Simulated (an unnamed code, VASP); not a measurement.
**CsCl in VASP and in the unnamed code**

```xyz
2
Lattice="-0.1678 3.4281 3.4281 3.4281 -0.1678 3.4281 3.4281 3.4281 -0.1678" Properties=species:S:1:pos:R:3 pbc="T T T"
Cs    0.0000    0.0000    0.0000
Cl    3.3442    3.3442    3.3442
```

Alike in both runs: task single point; functional PBEsol; k mesh 6 × 6 × 6; occupations gaussian, width 0.05 eV; no spin polarisation.

```csv
,VASP,unnamed code
version,VASP 6.6.1,unnamed code
potentials or method,"VASP PAW PBE potentials, release 64 (Cs_sv, Cl), cutoff 500 eV","scalar-relativistic, plane waves, PAW"
valence electrons in the cell,16,16
```

|  | VASP | unnamed code | unnamed code less VASP |
| --- | --- | --- | --- |
| gap on the k mesh at the Fermi level (eV) | 4.73 | 4.74 | +0.010 |
| least direct gap on the mesh (eV) | 4.73 | 4.74 | +0.012 |
| pressure (GPa) | -0.7 | -0.7 | -0.01 |
| traceless stress, the component that is largest in VASP (GPa) | 0.18 | 0.18 | +0.001 |

VASP's potentials were made for PBE, not for PBEsol.

Spin-orbit coupling is off throughout.
